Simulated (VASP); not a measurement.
Here is a VASP 6.6.1 calculation.

The input INCAR:

```
PREC = Accurate
ENCUT = 520
EDIFF = 1E-7
ISMEAR = -1
SIGMA = 0.05
LREAL = False
LASPH = True
NELM = 150
ALGO = Fast
ISIF = 2
LWAVE = False
LCHARG = False
ISPIN = 2
MAGMOM = 0 0 -0.07 0 0 0 0 0 0 0 0 0 1.18
LORBIT = 11
LMAXMIX = 4
GGA = PE
NBANDS = 68
```

File KPOINTS:

```
Automatic mesh
0
Gamma
  2 2 1
```

The input POSCAR:

```
Zr4CoS8
1.0
    7.3600000000      0.0000000000      0.0000000000
   -3.6800000000      6.3739470000      0.0000000000
    0.0000000000      0.0000000000     14.9000000000
Zr S Co
4 8 1
Direct
    0.0129945879      0.0095535780      0.1554469128
   -0.0009190983      0.5028653360      0.1622017450
    0.5048397031      0.0007285909      0.1748886577
    0.5045347584      0.5098434298      0.1747446980
    0.3172956674      0.1620016608      0.2682658389
    0.1817946902      0.3470714457      0.0683883221
    0.3395662384      0.6729202486      0.2715507383
    0.1818818867      0.8411306213      0.0683853020
    0.8435165033      0.1981789306      0.2706769799
    0.6644982059      0.3354146183      0.0744471812
    0.8436430867      0.6519114451      0.2705591275
    0.6585981707      0.8326145479      0.0724251007
    0.8577650840     -0.0678086906      0.3129859060
```

Potentials or basis: VASP PAW PBE potentials, release 64 (Zr_sv, S, Co).

Launch:

```console
$ cat potpaw_PBE.64/Zr_sv/POTCAR potpaw_PBE.64/S/POTCAR potpaw_PBE.64/Co/POTCAR > POTCAR
$ mpirun -np 1 vasp_std > vasp.out
```

(1) Estimate the largest force.

(2) Estimate the site moments.

Answers

(1) 0.029 eV/Å.

(2) Zr -0.10, -0.09, -0.05 (each value once); S +0.02, -0.00, +0.03, +0.01 (each value once); Co +1.36 μB.

Caveat: the k points lie up to 0.49 Å⁻¹ apart.

Time and hardware: the PBE single point behind this (13 atoms in its input) took 21 min of wall time on one MPI rank of Intel Xeon 6975P-C (Granite Rapids). The host was shared with other jobs.
